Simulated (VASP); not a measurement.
# ZnS (Cmm2) in VASP: a series of runs

The runs below take ZnS through single point, with PBE.

Everything below comes from runs of VASP 6.6.1. Logs are shortened: lines on timing, memory, paths and dates and some standing lists are left out, and cuts for length are marked.

**1. The cell of the first run**

The structure is orthorhombic, space group Cmm2 (No. 35). The conventional cell has a = 7.650 Å, b = 7.650 Å, c = 5.409 Å, α = 90.00°, β = 90.00°, γ = 90.00°. Zn (site symmetry m) has 4 S at 2.34 to 2.46 Å within 3.1 Å. Zn (site symmetry m) has 4 S at 2.23 to 2.34 Å within 3.0 Å. S (site symmetry mm2) has 4 Zn at 2.23 to 2.46 Å within 3.0 Å. Within 3.1 Å of S (site symmetry 2) lie 4 Zn at 2.34 Å. S (site symmetry mm2) has 4 Zn at 2.34 Å within 3.1 Å.

**2. Single point, PBE (atom 5 (S) moved -0.200 Å along Cartesian [0 1 0])**

INCAR

```
PREC     = Accurate       # precision mode
ENCUT    = 520            # plane-wave cutoff, eV
EDIFF    = 1E-6           # SCF threshold, eV
ISMEAR   = 0              # smearing method
SIGMA    = 0.05           # smearing width, eV
LREAL    = F              # projectors in reciprocal space
LASPH    = T              # aspherical terms in the spheres
NELM     = 100            # most SCF steps
ALGO     = Normal         # electronic algorithm
ISIF     = 2              # what is computed and relaxed
LWAVE    = F              # write WAVECAR
LCHARG   = T              # write CHGCAR
GGA      = PE             # functional
LELF     = T              # ELF
LVHAR    = T            
NBANDS   = 46             # bands
```

KPOINTS

```
regular mesh
0
Gamma
  6 6 6
```

POSCAR

```
ZnS
1.0
    5.4093000000      0.0000000000      0.0000000000
    0.0000000000     -5.4093000000      0.0000000000
    0.0000000000      0.0000000000     -5.4093000000
Zn S
4 4
Direct
    0.0000000000      0.5000000000      0.5000000000
    0.5000000000      0.0000000000      0.5000000000
    0.5000000000      0.5000000000      0.0000000000
    0.0000000000      0.0000000000      0.0000000000
    0.7500000000      0.7869733607      0.7500000000
    0.2500000000      0.2500000000      0.7500000000
    0.2500000000      0.7500000000      0.2500000000
    0.7500000000      0.2500000000      0.2500000000
```

Potentials or basis: VASP PAW PBE potentials, release 64 (Zn, S).

The run is started by

```
$ cat potpaw_PBE.64/Zn/POTCAR potpaw_PBE.64/S/POTCAR > POTCAR
$ mpirun -np 1 vasp_std > vasp.out
```

OUTCAR:

```text
PREC = Accurate
   ENCUT = 520
   EDIFF = 1E-6
   ISMEAR = 0
   LREAL = F
   LASPH = T
   NELM = 100
   ISIF = 2
   GGA = PE

 ion  position               nearest neighbor table
   1  0.000  0.500  0.500-   6 2.34   7 2.34   8 2.34   5 2.46
   2  0.500  0.000  0.500-   5 2.23   6 2.34   7 2.34   8 2.34
   3  0.500  0.500  0.000-   6 2.34   7 2.34   8 2.34   5 2.46
   4  0.000  0.000  0.000-   5 2.23   6 2.34   7 2.34   8 2.34
   5  0.750  0.787  0.750-   2 2.23   4 2.23   3 2.46   1 2.46
   6  0.250  0.250  0.750-   1 2.34   2 2.34   3 2.34   4 2.34
   7  0.250  0.750  0.250-   1 2.34   2 2.34   3 2.34   4 2.34
   8  0.750  0.250  0.250-   1 2.34   2 2.34   3 2.34   4 2.34

  LATTYP: Found a simple cubic cell.
 ALAT       =     5.4093000000

  Lattice vectors:

 A1 = (   5.4093000000,   0.0000000000,   0.0000000000)
 A2 = (   0.0000000000,  -5.4093000000,   0.0000000000)
 A3 = (   0.0000000000,   0.0000000000,  -5.4093000000)

Analysis of symmetry for initial positions (statically):
=====================================================================
 Subroutine PRICEL returns:
 Original cell was already a primitive cell.

 Routine SETGRP: Setting up the symmetry group for a
 simple cubic supercell.

 Subroutine GETGRP returns: Found  4 space group operations
 (whereof  2 operations were pure point group operations)
 out of a pool of 48 trial point group operations.

The static configuration has the point symmetry C_1h.
 The point group associated with its full space group is C_2v.

Analysis of symmetry for dynamics (positions and initial velocities):
=====================================================================
 Subroutine PRICEL returns:
 Original cell was already a primitive cell.

 Routine SETGRP: Setting up the symmetry group for a
 simple cubic supercell.

 Subroutine GETGRP returns: Found  4 space group operations
 (whereof  2 operations were pure point group operations)
 out of a pool of 48 trial point group operations.

The dynamic configuration has the point symmetry C_1h.
 The point group associated with its full space group is C_2v.

 Subroutine INISYM returns: Found  4 space group operations
 (whereof  2 operations are pure point group operations),
 and found     1 'primitive' translations

[... 108 lines left out ...]
   EDIFFG = 0.1E-04   stopping-criterion for IOM
   NSW    =      0    number of steps for IOM
   IBRION =     -1    ionic relax: 0-MD 1-quasi-New 2-CG
   NFREE  =      0    steps in history (QN), initial steepest desc. (CG)
   ISIF   =      2    stress and relaxation
   ISYM   =      2    0-nonsym 1-usesym 2-fastsym
   POTIM  = 0.5000    time-step for ionic-motion
   TEBEG  =    0.0;   TEEND  =   0.0 temperature during run
   PSTRESS=    0.0 pullay stress
   NELECT =      72.0000    total number of electrons
   NUPDOWN=      -1.0000    fix difference up-down
   EMIN   =  10.00;   EMAX   =-10.00  energy-range for DOS
   EFERMI =   0.00;   METHOD = LEGACY
   ISMEAR =     0;   SIGMA  =   0.05  broadening in eV -4-tet -1-fermi 0-gaus
   EFERMI_NEDOS =   21; number of points for ismear=-14 and -15
   IALGO  =     38    algorithm
   IMIX   =      4    mixing-type and parameters
     AMIX     =   0.40;   BMIX     =  1.00
     AMIX_MAG =   1.60;   BMIX_MAG =  1.00
  volume/ion in A,a.u.               =      19.78       133.51
  Fermi-wavevector in a.u.,A,eV,Ry     =   1.259055  2.379268 21.568210  1.585219
  Thomas-Fermi vector in A             =   2.392634
   LORBIT       =      0    0 simple, 1 ext, 2 COOP (PROOUT), +10 PAW based schemes
   GGA     = PE    functional components
   LHFCALC =     F    Hartree Fock is set to
   AEXX    =    0.0000 exact exchange contribution
   IVDW    =     0    specifies the selected vdW correction
   LEPSILON=     F    determine dielectric tensor
   LRPA    =     F    only Hartree local field effects (RPA)
 non-spin polarized calculation
 Gauss-broadening in eV      SIGMA  =   0.05
  energy-cutoff  :      520.00
  volume of cell :      158.28
 maximum number of plane-waves:      4337
   NGX = 21   NGY = 21   NGZ = 21

 number of electron      72.0000039 magnetization

 Free energy of the ion-electron system (eV)
  ---------------------------------------------------
  ext. energy  EPLUGINS =         0.00000000
  ---------------------------------------------------
  free energy    TOTEN  =       -27.21465384 eV

  energy without entropy =      -27.21465384  energy(sigma->0) =      -27.21465384

 E-fermi :   2.3680     XC(G=0):  -9.6161

 val. band max:        2.1206540501   @ k =   0.0000   0.0000   0.0000
 cond. band min:       4.1644341003   @ k =   0.0000   0.0000   0.0000
 fundamental gap:      2.0437800503
 Fermi energy:         2.3679663841

 k-point     1 :       0.0000    0.0000    0.0000
  band No.  band energies     occupation
      1     -11.0558      2.00000
      2      -9.8312      2.00000
      3      -9.8114      2.00000
      4      -9.8095      2.00000
      5      -4.3364      2.00000
      6      -4.3167      2.00000
[... 1165 lines left out ...]
     45       9.0890      0.00000
     46       9.3832      0.00000

 [... further k-points ...]

------------------------ aborting loop because EDIFF is reached ----------------------------------------

  FORCE on cell =-STRESS in cart. coord.  units (eV):
  Direction    XX          YY          ZZ          XY          YZ          ZX
  --------------------------------------------------------------------------------------
  -------------------------------------------------------------------------------------
  Total        2.0466347      1.5709610      2.0466347      0.0000000      0.0000000     -1.1803199
  in kB       20.7170404     15.9020380     20.7170404      0.0000000      0.0000000    -11.9477774
  external PRESSURE =      19.1120396 kB  Pullay stress =       0.0000000 kB

 VOLUME and BASIS-vectors are now :
 -----------------------------------------------------------------------------
  energy-cutoff  :      520.00
  volume of cell :      158.28
      direct lattice vectors                 reciprocal lattice vectors
     5.409300000  0.000000000  0.000000000     0.184866803  0.000000000  0.000000000
     0.000000000 -5.409300000  0.000000000     0.000000000 -0.184866803  0.000000000
     0.000000000  0.000000000 -5.409300000     0.000000000  0.000000000 -0.184866803

 POSITION                                       TOTAL-FORCE (eV/Angst)
 -----------------------------------------------------------------------------------
      0.00000     -2.70465     -2.70465        -0.187603     -0.225208     -0.187603
      2.70465      0.00000     -2.70465        -0.362315     -0.339451      0.362315
      2.70465     -2.70465      0.00000         0.187603     -0.225208      0.187603
      0.00000      0.00000      0.00000         0.362315     -0.339451     -0.362315
      4.05697     -4.25698     -4.05697         0.000000      1.785992     -0.000000
      1.35232     -1.35232     -4.05697        -0.000000     -0.306689      0.000000
      1.35232     -4.05697     -1.35232        -0.000000     -0.043297     -0.000000
      4.05697     -1.35232     -1.35232        -0.000000     -0.306689     -0.000000
 -----------------------------------------------------------------------------------
    total drift:                               -0.000000     -0.000043     -0.000000

  FREE ENERGIE OF THE ION-ELECTRON SYSTEM (eV)
  ---------------------------------------------------
  free  energy   TOTEN  =       -27.2146538383 eV

  energy  without entropy=      -27.2146538383  energy(sigma->0) =      -27.21465384
```

OSZICAR:

```text
N       E                     dE             d eps       ncg     rms          rms(c)
DAV:   1     0.592386225672E+03    0.59239E+03   -0.33360E+04  4784   0.189E+03
DAV:   2     0.524857898110E+02   -0.53990E+03   -0.51839E+03  4784   0.435E+02
DAV:   3    -0.251623236039E+02   -0.77648E+02   -0.76503E+02  5302   0.152E+02
DAV:   4    -0.288943447807E+02   -0.37320E+01   -0.37172E+01  5786   0.335E+01
DAV:   5    -0.289524175878E+02   -0.58073E-01   -0.58050E-01  5526   0.429E+00    0.140E+01
DAV:   6    -0.271793700499E+02    0.17730E+01   -0.36934E+00  7312   0.419E+01    0.108E+01
DAV:   7    -0.272468580682E+02   -0.67488E-01   -0.38896E+00  5288   0.787E+00    0.495E+00
DAV:   8    -0.272119567980E+02    0.34901E-01   -0.24594E-01  6090   0.605E+00    0.179E+00
DAV:   9    -0.272137052634E+02   -0.17485E-02   -0.44258E-02  6172   0.403E+00    0.401E-01
DAV:  10    -0.272140594017E+02   -0.35414E-03   -0.56072E-03  6160   0.131E+00    0.237E-01
DAV:  11    -0.272144794086E+02   -0.42001E-03   -0.12298E-03  5298   0.236E-01    0.908E-02
DAV:  12    -0.272146530396E+02   -0.17363E-03   -0.26477E-04  5310   0.145E-01    0.377E-02
DAV:  13    -0.272146523121E+02    0.72755E-06   -0.16161E-05  5872   0.118E-01    0.152E-02
DAV:  14    -0.272146537540E+02   -0.14419E-05   -0.59466E-06  5254   0.188E-02    0.738E-03
DAV:  15    -0.272146538383E+02   -0.84261E-07   -0.98589E-07  3440   0.127E-02
   1 F= -.27214654E+02 E0= -.27214654E+02  d E =-.309608E-14
```

stdout:

```text
POSCAR found type information on POSCAR ZnS
 POSCAR found :  2 types and       8 ions
 scaLAPACK will be used
 LDA part: xc-table for (Slater+PW92), standard interpolation
 POSCAR, INCAR and KPOINTS ok, starting setup
 FFT: planning ... GRIDC
 FFT: planning ... GRID_SOFT
 FFT: planning ... GRID
 WAVECAR not read
 entering main loop
```

Wall time 5.5 min (1 thread of Intel Xeon Platinum 8488C (Sapphire Rapids), shared host); peak memory 0.43 GiB.

What came out:

* Free energy: -27.2147 eV
* Pressure: 1.9 GPa
* Largest force: 1.786 eV/Å
* Band gap on the k mesh: 2.04 eV

Forces in eV/Å, atoms in the order of the input:
```
Zn  -0.188 -0.225 -0.188
Zn  -0.362 -0.339  0.362
Zn   0.188 -0.225  0.188
Zn   0.362 -0.339 -0.362
S    0.000  1.786  0.000
S    0.000 -0.307  0.000
S    0.000 -0.043  0.000
S    0.000 -0.307  0.000
```

Levels at points of the mesh, in eV from the valence-band top:
| k point | band 33 | band 34 | band 35 | band 36 | band 37 | band 38 | band 39 | band 40 |
| --- | --- | --- | --- | --- | --- | --- | --- | --- |
| (0.00, 0.00, 0.00) | -2.18 | -0.09 | -0.04 | 0.00 | 2.04 | 3.34 | 3.38 | 3.38 |
| (0.50, 0.00, 0.00) | -1.28 | -1.27 | -1.22 | -1.22 | 4.36 | 4.39 | 4.47 | 4.52 |
| (0.00, 0.50, 0.00) | -1.42 | -1.37 | -1.18 | -1.11 | 4.38 | 4.41 | 4.54 | 4.58 |
| (0.50, 0.50, 0.00) | -1.05 | -0.95 | -0.90 | -0.80 | 4.53 | 4.59 | 4.88 | 4.96 |
| (0.50, 0.00, 0.50) | -1.04 | -0.95 | -0.94 | -0.82 | 4.69 | 4.74 | 4.81 | 4.83 |
| (0.50, 0.50, 0.50) | -0.91 | -0.90 | -0.75 | -0.75 | 3.15 | 3.19 | 3.28 | 3.41 |

Caveat: the cell differs from its parent crystal (atom 5 (S) moved -0.200 Å along Cartesian [0 1 0]); forces of over 1 eV/Å act on the atoms, so gaps and moduli don't describe the material at rest.

(Continued in part 2 of 2.)
